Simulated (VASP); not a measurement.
**Mn: single point with LDA**

Crystal: Mn.

```
Mn
1.0
    -1.36325    1.36325    1.36325
     1.36325   -1.36325    1.36325
     1.36325    1.36325   -1.36325
Mn
1
Direct
  0.00000 0.00000 0.00000
```

```
Program                : VASP 6.6.1
Task                   : single point
Functional             : LDA
Potentials or basis    : VASP PAW LDA potentials, release 64 (Mn_pv)
Cutoff                 : 520 eV
k mesh                 : 26 × 26 × 26
Occupations            : fermi-dirac, width 0.1 eV
Spin                   : no spin polarisation
Dipole correction      : no
Further INCAR settings : ALGO = Normal; EDIFF = 1e-06; NBANDS = 12
```

```json
{
  "Pressure": "0.2 GPa"
}
```

Levels at points of the mesh, in eV from the Fermi level:
```
           k point  band 4  band 5  band 6  band 7  band 8  band 9
(0.00, 0.00, 0.00)   -8.85   -1.71   -1.71   -1.71    0.33    0.33
(0.50, 0.00, 0.00)   -5.31   -3.30    0.36    0.67    0.83    2.16
(0.50, 0.50, 0.50)   -5.25   -5.25    1.76    1.76    1.76   11.12
```

It took 72 s on 1 thread of AMD EPYC 7R13, on a shared host, peak memory 0.13 GiB.

Caveat: the run has no spin polarisation. Spin polarisation is off, so any magnetic state and its effect on volume and gap are missing.
